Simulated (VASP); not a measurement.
InAs3:

```
In As
1.0
    -2.13526    2.13526    4.76967
     2.13526   -2.13526    4.76967
     2.13526    2.13526   -4.76967
In As
1 3
Direct
  0.00000 0.00000 0.00000
  0.50000 0.50000 0.00000
  0.25000 0.75000 0.50000
  0.75000 0.25000 0.50000
```

| Quantity | Value |
| --- | --- |
| Program | VASP 6.6.1 |
| Task | relaxation of cell and atoms |
| Functional | PBE |
| Potentials or basis | VASP PAW PBE potentials, release 64 (In_d, As) |
| Cutoff | 500 eV |
| k mesh | 16 × 16 × 16 |
| Occupations | gaussian, width 0.1 eV |
| Spin | no spin polarisation |

At the start: pressure -1.5 GPa; volume 21.75 Å³/atom.

Task: How do energy, volume and symmetry change on relaxing?

Result: Over 13 steps the energy falls by 39.5 meV/atom and the volume is 21.79 Å³/atom (+0.2 %); space group I4/mmm (No. 139, to 0.1 Å) before and after.

The path:
| step | energy change (eV) | largest force (eV/Å) | pressure (GPa) | volume (Å³) |
| --- | --- | --- | --- | --- |
| 1 | 0.0000 | 0.0000 | -1.50 | 86.99 |
| 2 | -0.0262 | 0.0000 | 0.48 | 84.44 |
| 3 | -0.0276 | 0.0000 | 1.06 | 83.76 |
| 4 | -0.0523 | 0.0000 | 1.11 | 83.82 |
| 5 | -0.1123 | 0.0000 | 1.74 | 83.75 |
| 6 | 0.0022 | 0.0000 | 5.98 | 82.55 |
| 7 | -0.1266 | 0.0000 | 2.33 | 83.59 |
| 8 | -0.1541 | 0.0000 | 0.25 | 86.41 |
| 9 | -0.1556 | 0.0000 | -0.38 | 87.38 |
| 10 | -0.1556 | 0.0000 | -0.32 | 87.29 |
| 11 | -0.1571 | 0.0000 | -0.26 | 87.37 |
| 12 | -0.1577 | 0.0000 | -0.16 | 87.45 |
| 13 | -0.1578 | 0.0000 | 0.03 | 87.16 |

Final structure:
```
In As
1.0
    -1.98866    1.98866    5.51003
     1.98866   -1.98866    5.51003
     1.98866    1.98866   -5.51003
In As
1 3
Direct
  0.00000 0.00000 0.00000
  0.50000 0.50000 0.00000
  0.25000 0.75000 0.50000
  0.75000 0.25000 0.50000
```

Timing: the PBE cell relaxation behind this (4 atoms in its input) took 76 min on one MPI rank of AMD EPYC 9755. Launch command: `mpirun -np 1 vasp_std > vasp.out`. The host was shared with other jobs.
